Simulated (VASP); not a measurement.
# MgPb2N2 (P-3m1) in VASP: further runs

MgPb2N2 is run at these levels: PBE; tasks: single point.

Everything below comes from runs of VASP 6.6.1. Logs are shortened: lines on timing, memory, paths and dates and some standing lists are left out, and cuts for length are marked.

## (1) The cell of the first run

Symmetry: P-3m1, No. 164, trigonal system. The conventional cell has a = 3.392 Å, b = 3.392 Å, c = 9.235 Å, α = 90.00°, β = 90.00°, γ = 120.00°. Mg (site symmetry -3m) has 6 N at 2.34 Å within 3.1 Å. Pb (site symmetry 3m) has 3 N at 2.39 Å and 3 Mg at 3.29 Å and 6 Pb at 3.39 Å within 3.4 Å. Within 3.4 Å of N (site symmetry 3m) lie 3 Mg at 2.34 Å and 3 Pb at 2.39 Å and 9 N at 3.22 to 3.39 Å.

## (2) Single point, PBE

Contents of INCAR:

```
PREC = Accurate ; ENCUT = 600
EDIFF = 1E-6 ; ISMEAR = 0
SIGMA = 0.1 ; LREAL = False
LASPH = True ; NELM = 120
ALGO = Normal ; ISIF = 2
LWAVE = False ; LCHARG = True
GGA = PE ; LELF = True
LVHAR = True ; ISYM = 0
NBANDS = 28 ; GGA_COMPAT = False
```

Contents of KPOINTS:

```
regular mesh
0
Gamma
  5 2 2
```

Contents of POSCAR:

```
MgPb2N2
1.0
    3.3917442120      0.0000000000      0.0000000000
   -1.6958721060      2.9373366507      0.0000000000
    0.0000000000      0.0000000000      9.2349600287
Mg Pb N
1 2 2
Direct
    0.0000000000      0.0000000000      0.0000000000
    0.6666666667      0.3333333333      0.2865500000
    0.3333333333      0.6666666667      0.7134500000
    0.6666666667      0.3333333333      0.8618210000
    0.3333333333      0.6666666667      0.1381790000
```

Potentials or basis: VASP PAW PBE potentials, release 64 (Mg, Pb_d, N).

On the command line:

```sh
cat potpaw_PBE.64/Mg/POTCAR potpaw_PBE.64/Pb_d/POTCAR potpaw_PBE.64/N/POTCAR > POTCAR
mpirun -np 1 vasp_std > vasp.out
```

OUTCAR:

```text
PREC = Accurate
   ENCUT = 600
   EDIFF = 1E-6
   ISMEAR = 0
   LREAL = False
   LASPH = True
   NELM = 120
   ISIF = 2
   GGA = PE
   ISYM = 0

 ion  position               nearest neighbor table
   1  0.000  0.000  0.000-   4 2.34   5 2.34   5 2.34   4 2.34   4 2.34   5 2.34   2 3.29   3 3.29
                             3 3.29   2 3.29   3 3.29   2 3.29
   2  0.667  0.333  0.287-   5 2.39   5 2.39   5 2.39   1 3.29   1 3.29   1 3.29
   3  0.333  0.667  0.713-   4 2.39   4 2.39   4 2.39   1 3.29   1 3.29   1 3.29
   4  0.667  0.333  0.862-   1 2.34   1 2.34   1 2.34   3 2.39   3 2.39   3 2.39
   5  0.333  0.667  0.138-   1 2.34   1 2.34   1 2.34   2 2.39   2 2.39   2 2.39

IMPORTANT INFORMATION: All symmetrisations will be switched off!
NOSYMM: (Re-)initialisation of all symmetry stuff for point group C_1.

----------------------------------------------------------------------------------------

                                     Primitive cell

  volume of cell :      92.0051

  direct lattice vectors                    reciprocal lattice vectors
     3.391744212  0.000000000  0.000000000     0.294833554  0.170222232  0.000000000
    -1.695872106  2.937336651  0.000000000     0.000000000  0.340444463  0.000000000
     0.000000000  0.000000000  9.234960029     0.000000000  0.000000000  0.108284172

  length of vectors
     3.391744212  3.391744212  9.234960029     0.340444463  0.340444463  0.108284172

  position of ions in fractional coordinates (direct lattice)
     0.000000000  0.000000000  0.000000000
     0.666666667  0.333333333  0.286550000
     0.333333333  0.666666667  0.713450000
     0.666666667  0.333333333  0.861821000
     0.333333333  0.666666667  0.138179000

  ion indices of the primitive-cell ions
   primitive index   ion index
                 1           1
                 2           2
                 3           3
                 4           4
                 5           5

----------------------------------------------------------------------------------------

 KPOINTS: regular mesh

Automatic generation of k-mesh.
 Grid dimensions read from file:
 generate k-points for:    5    2    2

 Generating k-lattice:

  Cartesian coordinates                     Fractional coordinates (reciprocal lattice)
     0.058966711  0.034044446  0.000000000     0.200000000  0.000000000  0.000000000
     0.000000000  0.170222232  0.000000000     0.000000000  0.500000000  0.000000000
     0.000000000  0.000000000  0.054142086     0.000000000  0.000000000  0.500000000

  Length of vectors
     0.068088893  0.170222232  0.054142086

  Shift w.r.t. Gamma in fractional coordinates (k-lattice)
     0.000000000  0.000000000  0.000000000

 -----------------------------------------------------------------------------
|                                                                             |
|           W    W    AA    RRRRR   N    N  II  N    N   GGGG   !!!           |
|           W    W   A  A   R    R  NN   N  II  NN   N  G    G  !!!           |
|           W    W  A    A  R    R  N N  N  II  N N  N  G       !!!           |
|           W WW W  AAAAAA  RRRRR   N  N N  II  N  N N  G  GGG   !            |
|           WW  WW  A    A  R   R   N   NN  II  N   NN  G    G                |
|           W    W  A    A  R    R  N    N  II  N    N   GGGG   !!!           |
|                                                                             |
|     Your reciprocal lattice and k-lattice belong to different lattice       |
|     classes:                                                                |
|                                                                             |
|        The reciprocal lattice is hexagonal,                                 |
|        whereas your k-lattice is simple monoclinic.                         |
|                                                                             |
|     Results are often still useful ...                                      |
|                                                                             |
 -----------------------------------------------------------------------------

 WARNING: IBZKPT: internal override: KBLOWUP is changed to .FALSE.
      ... skipping the blow-up phase ...

 Subroutine IBZKPT returns following result:
 ===========================================

 Found     12 irreducible k-points:

 Following reciprocal coordinates:
            Coordinates               Weight
  0.000000  0.000000  0.000000      1.000000
  0.200000  0.000000  0.000000      2.000000
  0.400000  0.000000  0.000000      2.000000
  0.000000  0.500000  0.000000      1.000000
  0.200000  0.500000  0.000000      2.000000
  0.400000  0.500000  0.000000      2.000000
  0.000000  0.000000  0.500000      1.000000
  0.200000  0.000000  0.500000      2.000000
  0.400000  0.000000  0.500000      2.000000
  0.000000  0.500000  0.500000      1.000000
  0.200000  0.500000  0.500000      2.000000
  0.400000  0.500000  0.500000      2.000000
   k-points           NKPTS =     12   k-points in BZ     NKDIM =     12   number of bands    NBANDS=     28
   number of dos      NEDOS =    301   number of ions     NIONS =      5
   total plane-waves  NPLWV =  62720
   dimension x,y,z NGX =    28 NGY =   28 NGZ =   80
   dimension x,y,z NGXF=    56 NGYF=   56 NGZF=  160
   ions per type =               1   2   2
   NGX,Y,Z   is equivalent  to a cutoff of  13.72, 13.72, 14.40 a.u.
   NGXF,Y,Z  is equivalent  to a cutoff of  27.45, 27.45, 28.80 a.u.
 SYSTEM =  unknown system
   PREC   = accura    normal or accurate (medium, high low for compatibility)
   ISTART =      0    job   : 0-new  1-cont  2-samecut
   ICHARG =      2    charge: 1-file 2-atom 10-const
   ISPIN  =      1    spin polarized calculation?
   LNONCOLLINEAR =      F non collinear calculations
   LSORBIT =      F    spin-orbit coupling
   LASPH  =      T    aspherical Exc in radial PAW
   ENCUT  =  600.0 eV  44.10 Ry    6.64 a.u.   6.77  6.77 18.44*2*pi/ulx,y,z
   NELM   =    120;   NELMIN=  2; NELMDL= -5     # of ELM steps
   EDIFF  = 0.1E-05   stopping-criterion for ELM
   LREAL  =      F    real-space projection
   EDIFFG = 0.1E-04   stopping-criterion for IOM
   NSW    =      0    number of steps for IOM
   IBRION =     -1    ionic relax: 0-MD 1-quasi-New 2-CG
   NFREE  =      0    steps in history (QN), initial steepest desc. (CG)
   ISIF   =      2    stress and relaxation
   ISYM   =      0    0-nonsym 1-usesym 2-fastsym
   POTIM  = 0.5000    time-step for ionic-motion
   TEBEG  =    0.0;   TEEND  =   0.0 temperature during run
   PSTRESS=    0.0 pullay stress
   NELECT =      40.0000    total number of electrons
   NUPDOWN=      -1.0000    fix difference up-down
   EMIN   =  10.00;   EMAX   =-10.00  energy-range for DOS
   EFERMI =   0.00;   METHOD = LEGACY
   ISMEAR =     0;   SIGMA  =   0.10  broadening in eV -4-tet -1-fermi 0-gaus
   EFERMI_NEDOS =   21; number of points for ismear=-14 and -15
   IALGO  =     38    algorithm
   IMIX   =      4    mixing-type and parameters
     AMIX     =   0.40;   BMIX     =  1.00
     AMIX_MAG =   1.60;   BMIX_MAG =  1.00
  volume/ion in A,a.u.               =      18.40       124.18
  Fermi-wavevector in a.u.,A,eV,Ry     =   1.240198  2.343634 20.926986  1.538090
  Thomas-Fermi vector in A             =   2.374649
   LORBIT       =      0    0 simple, 1 ext, 2 COOP (PROOUT), +10 PAW based schemes
   GGA     = PE    functional components
   LHFCALC =     F    Hartree Fock is set to
   AEXX    =    0.0000 exact exchange contribution
   IVDW    =     0    specifies the selected vdW correction
   LEPSILON=     F    determine dielectric tensor
   LRPA    =     F    only Hartree local field effects (RPA)
 non-spin polarized calculation
 Gauss-broadening in eV      SIGMA  =   0.10
  energy-cutoff  :      600.00
  volume of cell :       92.01
 maximum number of plane-waves:      3086
 NGX is ok and might be reduce to    28

 number of electron      40.0000002 magnetization

 Free energy of the ion-electron system (eV)
  ---------------------------------------------------
  ext. energy  EPLUGINS =         0.00000000
  ---------------------------------------------------
  free energy    TOTEN  =       -24.81873922 eV

  energy without entropy =      -24.81873892  energy(sigma->0) =      -24.81873907

 E-fermi :   6.0481     XC(G=0): -10.0844

 val. band max:        5.7344098154   @ k =   0.0000   0.0000   0.0000
 cond. band min:       6.3623331940   @ k =   0.0000   0.0000   0.0000
 fundamental gap:      0.6279233786
 Fermi energy:         6.0481066611

 k-point     1 :       0.0000    0.0000    0.0000
  band No.  band energies     occupation
      1     -10.8581      2.00000
      2     -10.8565      2.00000
      3     -10.8498      2.00000
      4     -10.8489      2.00000
      5     -10.8346      2.00000
      6     -10.8311      2.00000
[... 20 lines left out ...]
     27      13.5974      0.00000
     28      15.2353      0.00000

 k-point     2 :       0.2000    0.0000    0.0000
  band No.  band energies     occupation
      1     -10.9560      2.00000
      2     -10.9491      2.00000
      3     -10.7629      2.00000
      4     -10.7559      2.00000
      5     -10.7353      2.00000
      6     -10.7344      2.00000
[... 20 lines left out ...]
     27      13.4537      0.00000
     28      14.6744      0.00000

 k-point     3 :       0.4000    0.0000    0.0000
  band No.  band energies     occupation
      1     -11.1440      2.00000
      2     -11.1376      2.00000
      3     -10.8698      2.00000
      4     -10.8612      2.00000
      5     -10.6335      2.00000
      6     -10.6256      2.00000
[... 20 lines left out ...]
     27      12.5931      0.00000
     28      13.8849      0.00000

 k-point     4 :       0.0000    0.5000    0.0000
  band No.  band energies     occupation
      1     -11.1860      2.00000
      2     -11.1843      2.00000
      3     -10.8696      2.00000
      4     -10.8604      2.00000
      5     -10.6500      2.00000
      6     -10.6412      2.00000
[... 20 lines left out ...]
     27      12.4113      0.00000
     28      14.1236      0.00000

 k-point     5 :       0.2000    0.5000    0.0000
  band No.  band energies     occupation
      1     -11.0978      2.00000
      2     -11.0912      2.00000
      3     -10.7887      2.00000
      4     -10.7824      2.00000
      5     -10.7010      2.00000
      6     -10.6905      2.00000
[... 20 lines left out ...]
     27      13.1529      0.00000
     28      13.9267      0.00000

 k-point     6 :       0.4000    0.5000    0.0000
  band No.  band energies     occupation
      1     -11.1557      2.00000
      2     -11.1522      2.00000
      3     -10.8474      2.00000
      4     -10.8388      2.00000
      5     -10.6678      2.00000
      6     -10.6583      2.00000
[... 20 lines left out ...]
     27      12.5655      0.00000
     28      14.1681      0.00000

 k-point     7 :       0.0000    0.0000    0.5000
  band No.  band energies     occupation
      1     -10.8582      2.00000
      2     -10.8564      2.00000
      3     -10.8499      2.00000
      4     -10.8488      2.00000
      5     -10.8348      2.00000
      6     -10.8307      2.00000
[... 20 lines left out ...]
     27      13.7557      0.00000
     28      14.4085      0.00000

 k-point     8 :       0.2000    0.0000    0.5000
  band No.  band energies     occupation
      1     -10.9549      2.00000
      2     -10.9502      2.00000
      3     -10.7666      2.00000
      4     -10.7525      2.00000
      5     -10.7354      2.00000
      6     -10.7342      2.00000
[... 20 lines left out ...]
     27      13.4142      0.00000
     28      14.0689      0.00000

 k-point     9 :       0.4000    0.0000    0.5000
  band No.  band energies     occupation
      1     -11.1448      2.00000
      2     -11.1370      2.00000
      3     -10.8704      2.00000
      4     -10.8610      2.00000
      5     -10.6327      2.00000
      6     -10.6263      2.00000
[... 20 lines left out ...]
     27      12.2980      0.00000
     28      13.8851      0.00000

 k-point    10 :       0.0000    0.5000    0.5000
  band No.  band energies     occupation
      1     -11.1883      2.00000
      2     -11.1821      2.00000
      3     -10.8699      2.00000
      4     -10.8606      2.00000
      5     -10.6492      2.00000
      6     -10.6420      2.00000
[... 20 lines left out ...]
     27      12.1250      0.00000
     28      13.9343      0.00000

 k-point    11 :       0.2000    0.5000    0.5000
  band No.  band energies     occupation
      1     -11.0974      2.00000
      2     -11.0919      2.00000
      3     -10.7890      2.00000
      4     -10.7825      2.00000
      5     -10.7002      2.00000
      6     -10.6913      2.00000
[... 20 lines left out ...]
     27      13.0038      0.00000
     28      13.7735      0.00000

 k-point    12 :       0.4000    0.5000    0.5000
  band No.  band energies     occupation
      1     -11.1570      2.00000
      2     -11.1510      2.00000
      3     -10.8478      2.00000
      4     -10.8389      2.00000
      5     -10.6671      2.00000
      6     -10.6590      2.00000
[... 20 lines left out ...]
     27      12.3476      0.00000
     28      14.1779      0.00000

------------------------ aborting loop because EDIFF is reached ----------------------------------------

  FORCE on cell =-STRESS in cart. coord.  units (eV):
  Direction    XX          YY          ZZ          XY          YZ          ZX
  --------------------------------------------------------------------------------------
  -------------------------------------------------------------------------------------
  Total       -0.1506128      0.4561810     -0.3219659     -0.4721654      0.0436502      0.0485790
  in kB       -2.6227721      7.9439397     -5.6067162     -8.2222929      0.7601255      0.8459556
  external PRESSURE =      -0.0951829 kB  Pullay stress =       0.0000000 kB

 VOLUME and BASIS-vectors are now :
 -----------------------------------------------------------------------------
  energy-cutoff  :      600.00
  volume of cell :       92.01
      direct lattice vectors                 reciprocal lattice vectors
     3.391744212  0.000000000  0.000000000     0.294833554  0.170222232  0.000000000
    -1.695872106  2.937336651  0.000000000     0.000000000  0.340444463  0.000000000
     0.000000000  0.000000000  9.234960029     0.000000000  0.000000000  0.108284172

 POSITION                                       TOTAL-FORCE (eV/Angst)
 -----------------------------------------------------------------------------------
      0.00000      0.00000      0.00000        -0.000001      0.000002     -0.000024
      1.69587      0.97911      2.64628         0.061210      0.026633      0.175461
     -0.00000      1.95822      6.58868        -0.061207     -0.026636     -0.175447
      1.69587      0.97911      7.95888         0.099282      0.040455      0.295629
     -0.00000      1.95822      1.27608        -0.099284     -0.040454     -0.295619
 -----------------------------------------------------------------------------------
    total drift:                                0.000007     -0.000007      0.000094

  FREE ENERGIE OF THE ION-ELECTRON SYSTEM (eV)
  ---------------------------------------------------
  free  energy   TOTEN  =       -24.8187392202 eV

  energy  without entropy=      -24.8187389189  energy(sigma->0) =      -24.81873907
```

Wall time 78 s (1 thread of Intel Xeon 8481C, shared host); peak memory 0.25 GiB.

Results:

- Free energy: -24.8187 eV
- Pressure: 0.0 GPa
- Largest force: 0.314 eV/Å
- Band gap on the k mesh: 0.63 eV

Forces on the atoms (eV/Å):
```
Mg   0.000  0.000  0.000
Pb   0.061  0.027  0.175
Pb  -0.061 -0.027 -0.175
N    0.099  0.040  0.296
N   -0.099 -0.040 -0.296
```

Caveat: the k points lie up to 0.93 Å⁻¹ apart, too coarse for converged energies, forces and pressures; spin-orbit coupling is left out, which moves the levels of the heavy elements.

[end of part 1 of 2]
